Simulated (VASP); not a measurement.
# Sb (Pm-3m) in VASP: notebook

Sb is run at these levels: PBE; tasks: single point.

All numbers are computed with VASP 6.6.1; they aren't measurements. Logs are shortened: lines on timing, memory, paths and dates and some standing lists are left out, and cuts for length are marked.

### Step 1. The cell of the first run

It takes space group Pm-3m (No. 221, cubic). Conventional cell: a = 3.044 Å, b = 3.044 Å, c = 3.044 Å, α = 90.00°, β = 90.00°, γ = 90.00°. Sb (site symmetry m-3m) has 6 Sb at 3.04 Å within 4.0 Å.

### Step 2. Single point, PBE (volume scaled by 0.9405)

INCAR reads:

```
ALGO = Normal
EDIFF = 1E-6
ENCUT = 520
GGA = PE
ISIF = 2
ISMEAR = -1
LASPH = T
LCHARG = F
LREAL = F
LWAVE = F
NBANDS = 8
NELM = 60
PREC = Accurate
SIGMA = 0.05
```

KPOINTS reads:

```
k-points
0
Gamma
  13 13 13
```

POSCAR reads:

```
Sb
1.0
    3.0442693409      0.0000000000      0.0000000000
    0.0000000000      3.0442693409      0.0000000000
    0.0000000000      0.0000000000      3.0442693409
Sb
1
Direct
    0.0000000000      0.0000000000      0.0000000000
```

Potentials or basis: VASP PAW PBE potentials, release 64 (Sb).

On the command line:

```console
$ cat potpaw_PBE.64/Sb/POTCAR > POTCAR
$ mpirun -np 1 vasp_std > vasp.out
```

OUTCAR:

```text
EDIFF = 1E-6
   ENCUT = 520
   GGA = PE
   ISIF = 2
   ISMEAR = -1
   LASPH = T
   LREAL = F
   NELM = 60
   PREC = Accurate

 ion  position               nearest neighbor table
   1  0.000  0.000  0.000-

  LATTYP: Found a simple cubic cell.
 ALAT       =     3.0442693409

  Lattice vectors:

 A1 = (   3.0442693409,   0.0000000000,   0.0000000000)
 A2 = (   0.0000000000,   3.0442693409,   0.0000000000)
 A3 = (   0.0000000000,   0.0000000000,   3.0442693409)

Analysis of symmetry for initial positions (statically):
=====================================================================
 Subroutine PRICEL returns:
 Original cell was already a primitive cell.

 Routine SETGRP: Setting up the symmetry group for a
 simple cubic supercell.

 Subroutine GETGRP returns: Found 48 space group operations
 (whereof 48 operations were pure point group operations)
 out of a pool of 48 trial point group operations.

The static configuration has the point symmetry O_h .

Analysis of symmetry for dynamics (positions and initial velocities):
=====================================================================
 Subroutine PRICEL returns:
 Original cell was already a primitive cell.

 Routine SETGRP: Setting up the symmetry group for a
 simple cubic supercell.

 Subroutine GETGRP returns: Found 48 space group operations
 (whereof 48 operations were pure point group operations)
 out of a pool of 48 trial point group operations.

The dynamic configuration has the point symmetry O_h .

 Subroutine INISYM returns: Found 48 space group operations
 (whereof 48 operations are pure point group operations),
 and found     1 'primitive' translations

----------------------------------------------------------------------------------------

                                     Primitive cell

  volume of cell :      28.2130

  direct lattice vectors                    reciprocal lattice vectors
     3.044269341  0.000000000  0.000000000     0.328486046  0.000000000  0.000000000
     0.000000000  3.044269341  0.000000000     0.000000000  0.328486046  0.000000000
     0.000000000  0.000000000  3.044269341     0.000000000  0.000000000  0.328486046

  length of vectors
     3.044269341  3.044269341  3.044269341     0.328486046  0.328486046  0.328486046

  position of ions in fractional coordinates (direct lattice)
     0.000000000  0.000000000  0.000000000

  ion indices of the primitive-cell ions
   primitive index   ion index
                 1           1

----------------------------------------------------------------------------------------

 KPOINTS: k-points

Automatic generation of k-mesh.
 Grid dimensions read from file:
 generate k-points for:   13   13   13

 Generating k-lattice:

  Cartesian coordinates                     Fractional coordinates (reciprocal lattice)
     0.025268157  0.000000000  0.000000000     0.076923077  0.000000000  0.000000000
     0.000000000  0.025268157  0.000000000     0.000000000  0.076923077  0.000000000
     0.000000000  0.000000000  0.025268157     0.000000000  0.000000000  0.076923077

  Length of vectors
     0.025268157  0.025268157  0.025268157

  Shift w.r.t. Gamma in fractional coordinates (k-lattice)
     0.000000000  0.000000000  0.000000000

 Subroutine IBZKPT returns following result:
 ===========================================

 Found     84 irreducible k-points:

 Following reciprocal coordinates:
            Coordinates               Weight
  0.000000  0.000000  0.000000      1.000000
  0.076923  0.000000  0.000000      6.000000
  0.153846  0.000000  0.000000      6.000000
  0.230769  0.000000  0.000000      6.000000
  0.307692  0.000000  0.000000      6.000000
  0.384615  0.000000  0.000000      6.000000
[... 16 lines left out ...]
  0.307692  0.307692  0.000000     12.000000
  0.384615  0.307692  0.000000     24.000000
 [... further k-points ...]
   k-points           NKPTS =     84   k-points in BZ     NKDIM =     84   number of bands    NBANDS=      8
   number of dos      NEDOS =    301   number of ions     NIONS =      1
   total plane-waves  NPLWV =  13824
   dimension x,y,z NGX =    24 NGY =   24 NGZ =   24
   dimension x,y,z NGXF=    48 NGYF=   48 NGZF=   48
   ions per type =               1
   NGX,Y,Z   is equivalent  to a cutoff of  13.11, 13.11, 13.11 a.u.
   NGXF,Y,Z  is equivalent  to a cutoff of  26.21, 26.21, 26.21 a.u.
 SYSTEM =  unknown system
   PREC   = accura    normal or accurate (medium, high low for compatibility)
   ISTART =      0    job   : 0-new  1-cont  2-samecut
   ICHARG =      2    charge: 1-file 2-atom 10-const
   ISPIN  =      1    spin polarized calculation?
   LNONCOLLINEAR =      F non collinear calculations
   LSORBIT =      F    spin-orbit coupling
   LASPH  =      T    aspherical Exc in radial PAW
   ENCUT  =  520.0 eV  38.22 Ry    6.18 a.u.   5.66  5.66  5.66*2*pi/ulx,y,z
   NELM   =     60;   NELMIN=  2; NELMDL= -5     # of ELM steps
   EDIFF  = 0.1E-05   stopping-criterion for ELM
   LREAL  =      F    real-space projection
   EDIFFG = 0.1E-04   stopping-criterion for IOM
   NSW    =      0    number of steps for IOM
   IBRION =     -1    ionic relax: 0-MD 1-quasi-New 2-CG
   NFREE  =      0    steps in history (QN), initial steepest desc. (CG)
   ISIF   =      2    stress and relaxation
   ISYM   =      2    0-nonsym 1-usesym 2-fastsym
   POTIM  = 0.5000    time-step for ionic-motion
   TEBEG  =    0.0;   TEEND  =   0.0 temperature during run
   PSTRESS=    0.0 pullay stress
   NELECT =       5.0000    total number of electrons
   NUPDOWN=      -1.0000    fix difference up-down
   EMIN   =  10.00;   EMAX   =-10.00  energy-range for DOS
   EFERMI =   0.00;   METHOD = LEGACY
   ISMEAR =    -1;   SIGMA  =   0.05  broadening in eV -4-tet -1-fermi 0-gaus
   EFERMI_NEDOS =   21; number of points for ismear=-14 and -15
   IALGO  =     38    algorithm
   IMIX   =      4    mixing-type and parameters
     AMIX     =   0.40;   BMIX     =  1.00
     AMIX_MAG =   1.60;   BMIX_MAG =  1.00
  volume/ion in A,a.u.               =      28.21       190.39
  Fermi-wavevector in a.u.,A,eV,Ry     =   0.919564  1.737723 11.505048  0.845597
  Thomas-Fermi vector in A             =   2.044771
   LORBIT       =      0    0 simple, 1 ext, 2 COOP (PROOUT), +10 PAW based schemes
   GGA     = PE    functional components
   LHFCALC =     F    Hartree Fock is set to
   AEXX    =    0.0000 exact exchange contribution
   IVDW    =     0    specifies the selected vdW correction
   LEPSILON=     F    determine dielectric tensor
   LRPA    =     F    only Hartree local field effects (RPA)
 non-spin polarized calculation
  energy-cutoff  :      520.00
  volume of cell :       28.21
 maximum number of plane-waves:       772
 NGX is ok and might be reduce to    24
   NGX = 11   NGY = 11   NGZ = 11

 number of electron       4.9999999 magnetization

 Free energy of the ion-electron system (eV)
  ---------------------------------------------------
  ext. energy  EPLUGINS =         0.00000000
  ---------------------------------------------------
  free energy    TOTEN  =        -4.08561943 eV

  energy without entropy =       -4.08321510  energy(sigma->0) =       -4.08441727

 E-fermi :   7.9105     XC(G=0):  -9.8643

 val. band max:        7.8709282461   @ k =   0.3077   0.2308   0.1538
 cond. band min:       7.9627857320   @ k =   0.3077   0.2308   0.2308
 fundamental gap:      0.0918574859
 Fermi energy:         7.9105473843

 k-point     1 :       0.0000    0.0000    0.0000
  band No.  band energies     occupation
      1      -4.9731      2.00000
      2      11.2659      0.00000
      3      11.2659      0.00000
      4      11.2659      0.00000
      5      14.8312      0.00000
      6      14.8312      0.00000
      7      16.4613      0.00000
      8      25.8065      0.00000

 k-point     2 :       0.0769    0.0000    0.0000
  band No.  band energies     occupation
      1      -4.8822      2.00000
      2      10.1265      0.00000
      3      11.3572      0.00000
      4      11.3572      0.00000
      5      14.9009      0.00000
      6      15.5284      0.00000
      7      17.0892      0.00000
      8      25.0312      0.00000

 k-point     3 :       0.1538    0.0000    0.0000
  band No.  band energies     occupation
      1      -4.6119      2.00000
      2       8.1628      0.01281
      3      11.6234      0.00000
      4      11.6234      0.00000
      5      15.1090      0.00000
      6      16.0532      0.00000
      7      19.0683      0.00000
      8      23.7325      0.00000

 k-point     4 :       0.2308    0.0000    0.0000
  band No.  band energies     occupation
      1      -4.1720      2.00000
      2       6.1975      2.00000
      3      12.0395      0.00000
      4      12.0395      0.00000
      5      15.4512      0.00000
      6      16.4903      0.00000
      7      21.3843      0.00000
      8      22.3954      0.00000

 k-point     5 :       0.3077    0.0000    0.0000
  band No.  band energies     occupation
      1      -3.5889      2.00000
      2       4.4158      2.00000
      3      12.5538      0.00000
      4      12.5538      0.00000
      5      15.9151      0.00000
      6      17.0360      0.00000
      7      21.1561      0.00000
      8      21.1561      0.00000

 k-point     6 :       0.3846    0.0000    0.0000
  band No.  band energies     occupation
      1      -2.9366      2.00000
      2       2.9444      2.00000
      3      13.0680      0.00000
      4      13.0680      0.00000
      5      16.4600      0.00000
      6      17.7121      0.00000
      7      20.1456      0.00000
      8      20.1456      0.00000

 k-point     7 :       0.4615    0.0000    0.0000
  band No.  band energies     occupation
      1      -2.4241      2.00000
      2       2.0172      2.00000
      3      13.4147      0.00000
      4      13.4147      0.00000
      5      16.9327      0.00000
      6      18.4277      0.00000
      7      19.4871      0.00000
      8      19.5473      0.00000

 k-point     8 :       0.0769    0.0769    0.0000
  band No.  band energies     occupation
      1      -4.7913      2.00000
      2      10.1249      0.00000
      3      10.3125      0.00000
      4      11.4485      0.00000
      5      15.2551      0.00000
      6      16.2090      0.00000
      7      17.4378      0.00000
      8      23.9980      0.00000

 k-point     9 :       0.1538    0.0769    0.0000
  band No.  band energies     occupation
      1      -4.5210      2.00000
      2       8.2472      0.00238
      3      10.4917      0.00000
      4      11.7151      0.00000
      5      15.5214      0.00000
      6      16.9082      0.00000
      7      19.1383      0.00000
      8      22.4950      0.00000

 k-point    10 :       0.2308    0.0769    0.0000
  band No.  band energies     occupation
      1      -4.0810      2.00000
      2       6.2844      2.00000
      3      10.9071      0.00000
      4      12.1318      0.00000
      5      15.8834      0.00000
      6      17.3015      0.00000
      7      20.7024      0.00000
      8      21.7327      0.00000
[... 78 lines left out ...]
 k-point    18 :       0.4615    0.1538    0.0000
  band No.  band energies     occupation
      1      -2.0570      2.00000
      2       2.3586      2.00000
      3      10.4744      0.00000
      4      13.7870      0.00000
      5      15.2421      0.00000
      6      18.0970      0.00000
      7      19.5165      0.00000
      8      19.8117      0.00000

 k-point    19 :       0.2308    0.2308    0.0000
  band No.  band energies     occupation
      1      -3.3690      2.00000
      2       6.7196      2.00000
      3       7.2322      2.00000
      4      12.8219      0.00000
      5      16.3707      0.00000
      6      17.3006      0.00000
      7      21.4059      0.00000
      8      22.4694      0.00000

 k-point    20 :       0.3077    0.2308    0.0000
  band No.  band energies     occupation
      1      -2.7831      2.00000
      2       5.1581      2.00000
      3       7.5468      1.99862
      4      13.3428      0.00000
      5      15.4052      0.00000
      6      17.2796      0.00000
      7      21.7245      0.00000
      8      21.8015      0.00000

 k-point    21 :       0.3846    0.2308    0.0000
  band No.  band energies     occupation
      1      -2.1255      2.00000
      2       3.6934      2.00000
      3       8.1034      0.04140
      4      13.8653      0.00000
      5      14.2205      0.00000
      6      17.8783      0.00000
      7      20.7283      0.00000
      8      20.9135      0.00000

 k-point    22 :       0.4615    0.2308    0.0000
  band No.  band energies     occupation
      1      -1.6058      2.00000
      2       2.7615      2.00000
      3       8.5136      0.00001
      4      13.4819      0.00000
      5      14.2191      0.00000
      6      18.5733      0.00000
      7      19.9578      0.00000
      8      20.1342      0.00000

 k-point    23 :       0.3077    0.3077    0.0000
  band No.  band energies     occupation
      1      -2.1936      2.00000
      2       5.4440      2.00000
      3       6.0029      2.00000
      4      13.8679      0.00000
      5      13.9140      0.00000
      6      17.7599      0.00000
      7      22.0925      0.00000
      8      22.1632      0.00000

 k-point    24 :       0.3846    0.3077    0.0000
  band No.  band energies     occupation
      1      -1.5286      2.00000
      2       4.2012      2.00000
      3       6.3170      2.00000
      4      12.6839      0.00000
      5      14.3946      0.00000
      6      18.4002      0.00000
      7      21.1481      0.00000
      8      21.4603      0.00000

 [... further k-points ...]
[... 5 lines left out ...]
  --------------------------------------------------------------------------------------
  -------------------------------------------------------------------------------------
  Total        0.7105845      0.7105845      0.7105845     -0.0000000      0.0000000     -0.0000000
  in kB       40.3531199     40.3531199     40.3531199     -0.0000000      0.0000000     -0.0000000
  external PRESSURE =      40.3531199 kB  Pullay stress =       0.0000000 kB

 VOLUME and BASIS-vectors are now :
 -----------------------------------------------------------------------------
  energy-cutoff  :      520.00
  volume of cell :       28.21
      direct lattice vectors                 reciprocal lattice vectors
     3.044269341  0.000000000  0.000000000     0.328486046  0.000000000  0.000000000
     0.000000000  3.044269341  0.000000000     0.000000000  0.328486046  0.000000000
     0.000000000  0.000000000  3.044269341     0.000000000  0.000000000  0.328486046

 POSITION                                       TOTAL-FORCE (eV/Angst)
 -----------------------------------------------------------------------------------
      0.00000      0.00000      0.00000         0.000000      0.000000      0.000000
 -----------------------------------------------------------------------------------
    total drift:                               -0.000000      0.000000      0.000000

  FREE ENERGIE OF THE ION-ELECTRON SYSTEM (eV)
  ---------------------------------------------------
  free  energy   TOTEN  =        -4.0856194294 eV

  energy  without entropy=       -4.0832151030  energy(sigma->0) =       -4.08441727
```

Wall time 3.7 s (1 thread of Intel Xeon 6975P-C (Granite Rapids), shared host); peak memory 0.14 GiB.

Results:

| Property | Result |
| --- | --- |
| Free energy | -4.0856 eV |
| Pressure | 4.0 GPa |

Caveat: the cell differs from its parent crystal (volume scaled by 0.9405); spin-orbit coupling is left out, which moves the levels of the heavy elements.

### Step 3. Single point, PBE (volume scaled by 0.97)

INCAR reads:

```
ALGO = Normal ; EDIFF = 1E-6
ENCUT = 520 ; GGA = PE
ISIF = 2 ; ISMEAR = -1
LASPH = T ; LCHARG = F
LREAL = F ; LWAVE = F
NBANDS = 8 ; NELM = 80
PREC = Accurate ; SIGMA = 0.05
```

KPOINTS is that of step 2.

POSCAR reads:

```
Sb
1.0
    3.0757713835      0.0000000000      0.0000000000
    0.0000000000      3.0757713835      0.0000000000
    0.0000000000      0.0000000000      3.0757713835
Sb
1
Direct
    0.0000000000      0.0000000000      0.0000000000
```

Potentials or basis: VASP PAW PBE potentials, release 64 (Sb).

On the command line:

```console
$ cat potpaw_PBE.64/Sb/POTCAR > POTCAR
$ mpirun -np 1 vasp_std > vasp.out
```

It took 3.8 s on 1 thread of Intel Xeon 6975P-C (Granite Rapids), shared host; peak memory 0.14 GiB.

The run converged. Its results:

| Property | Result |
| --- | --- |
| Free energy | -4.1017 eV |
| Pressure | 1.8 GPa |

Levels at points of the mesh, in eV from the Fermi level:
```csv
k point,band 1,band 2,band 3,band 4,band 5,band 6
"(0.00, 0.00, 0.00)",-12.64,3.27,3.27,3.27,6.88,6.88
```

Caveat: the cell differs from its parent crystal (volume scaled by 0.97); spin-orbit coupling is left out, which moves the levels of the heavy elements.

### Step 4. Single point, PBE

This run uses another cell than the first one, of 30.00 Å³/atom, 1.063 times its volume.

INCAR reads:

```
  ALGO = Normal
  EDIFF = 1E-6
  ENCUT = 520
  GGA = PE
  ISIF = 2
  ISMEAR = -1
  LASPH = T
  LCHARG = T
  LELF = T
  LREAL = F
  LVHAR = T
  LWAVE = F
  NBANDS = 8
  NELM = 60
  PREC = Accurate
  SIGMA = 0.05
```

KPOINTS is that of step 3.

POSCAR reads:

```
Sb
1.0
    3.1071589737      0.0000000000      0.0000000000
    0.0000000000      3.1071589737      0.0000000000
    0.0000000000      0.0000000000      3.1071589737
Sb
1
Direct
    0.0000000000      0.0000000000      0.0000000000
```

On the command line:

```console
$ cat potpaw_PBE.64/Sb/POTCAR > POTCAR
$ mpirun -np 1 vasp_std > vasp.out
```

It took 4.2 s on 1 thread of Intel Xeon 6975P-C (Granite Rapids), shared host; peak memory 0.14 GiB.

Results (log left out):

```yaml
Free_energy: -4.1066 eV
Pressure: 0.0 GPa
```

Levels at points of the mesh, in eV from the Fermi level:
```
           k point  band 1  band 2  band 3  band 4  band 5
(0.00, 0.00, 0.00)  -12.41    3.19    3.19    3.19    6.85
```

Caveat: spin-orbit coupling is left out, which moves the levels of the heavy elements.

### Step 5. Single point, PBE (volume scaled by 1.03)

INCAR reads:

```
PREC = Accurate ; ENCUT = 520
EDIFF = 1E-6 ; ISMEAR = -1
SIGMA = 0.05 ; LREAL = False
LASPH = True ; NELM = 60
ALGO = Normal ; ISIF = 2
LWAVE = False ; LCHARG = False
GGA = PE ; NBANDS = 8
```

KPOINTS reads:

```
Automatic mesh
0
Gamma
  13 13 13
```

POSCAR reads:

```
Sb
1.0
    3.1379249248      0.0000000000      0.0000000000
    0.0000000000      3.1379249248      0.0000000000
    0.0000000000      0.0000000000      3.1379249248
Sb
1
Direct
    0.0000000000      0.0000000000      0.0000000000
```

On the command line:

```console
$ cat potpaw_PBE.64/Sb/POTCAR > POTCAR
$ mpirun -np 1 vasp_std > vasp.out
```

Run time: 3.9 s. Hardware: 1 thread of Intel Xeon 6975P-C (Granite Rapids), shared host; peak memory 0.14 GiB.

It converged, with:

| Item | Value |
| --- | --- |
| Free energy | -4.1020 eV |
| Pressure | -1.6 GPa |

Levels at points of the mesh, in eV from the Fermi level:
| k point | band 1 | band 2 | band 3 | band 4 | band 5 | band 6 | band 7 |
| --- | --- | --- | --- | --- | --- | --- | --- |
| (0.00, 0.00, 0.00) | -12.18 | 3.12 | 3.12 | 3.12 | 6.82 | 6.82 | 7.99 |

Caveat: the cell differs from its parent crystal (volume scaled by 1.03); spin-orbit coupling is left out, which moves the levels of the heavy elements.

### Step 6. The runs side by side

| cell | gap on the mesh (eV) | pressure (GPa) |
| --- | --- | --- |
| a = 3.044 Å, 1 atom | none | 4.0 |
| a = 3.076 Å, 1 atom | none | 1.8 |
| a = 3.107 Å, 1 atom | none | 0.0 |
| a = 3.138 Å, 1 atom | none | -1.6 |

Alike in all rows: task single point; level PBE; potentials or basis VASP PAW PBE potentials, release 64 (Sb); no spin polarisation; k mesh 13 × 13 × 13; cutoff (eV) 520; smearing fermi-dirac 0.05 eV.

Caveats: spin-orbit coupling is left out, which moves the levels of the heavy elements.

Absolute energies hang on the potentials; compare differences alone.
